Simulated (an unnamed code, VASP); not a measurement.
HfO2 in VASP and in the unnamed code

```
Hf O
1.0
     5.55640    0.00000    0.00000
     0.00000    3.33360    0.00000
     0.00000    0.00000    6.50500
Hf O
4 8
Direct
  0.74868 0.75000 0.60787
  0.25132 0.25000 0.39213
  0.24868 0.75000 0.89213
  0.75132 0.25000 0.10787
  0.63950 0.25000 0.42340
  0.36050 0.75000 0.57660
  0.13950 0.25000 0.07660
  0.86050 0.75000 0.92340
  0.52079 0.25000 0.84145
  0.47921 0.75000 0.15855
  0.02079 0.25000 0.65855
  0.97921 0.75000 0.34145
```

Alike in both runs: task relaxation of cell and atoms; functional revPBE; dispersion D4; k mesh 5 × 8 × 4; occupations fermi-dirac, width 0.05 eV; no spin polarisation.

```csv
,VASP,unnamed code
version,VASP 6.6.1,unnamed code
potentials or method,"VASP PAW PBE potentials, release 64 (Hf_pv, O)",unnamed-code PAW
plane-wave cutoff (eV),600,420
valence electrons in the cell,88,152
```

VASP gave:

| Property | Result |
| --- | --- |
| gap on the k mesh at the Fermi level, each at its own relaxed structure (eV) | 3.45 |
| relaxed volume (Å³/atom) | 9.85 |
| relaxed length of the cell vector where the two differ most in proportion (Å) | 3.310 |

Question: Which values does the unnamed code return?

Answer: gap on the k mesh at the Fermi level, each at its own relaxed structure (eV): 3.50; relaxed volume (Å³/atom): 10.01; relaxed length of the cell vector where the two differ most in proportion (Å): 3.331.

VASP's potentials were made for PBE, not for revPBE. VASP's potentials hold 88 valence electrons a cell and the unnamed code's 152, so a difference there can come from the potentials and not from the codes.

Neither program's run includes spin-orbit coupling. Noted on the unnamed code's run: odd divisions of the mesh miss points on the zone boundary, where band edges often lie, so the gap on the mesh can be too wide; the plane-wave basis is chosen anew once the cell has moved, so the energies of steps on either side of that aren't comparable.

How long it took:

- unnamed code: 64 s of wall time on 4 threads of an Arm Neoverse V2, started by `dft run input.yaml --threads 4 --pin off --max-ram 11264MiB --backend cpu --events-out ev --progress --plain --runs-dir out`.

Each run was timed once on a host shared with other jobs, which can slow it. The unnamed code's time covers its whole relaxation, of 6 steps. The unnamed code was a development build.
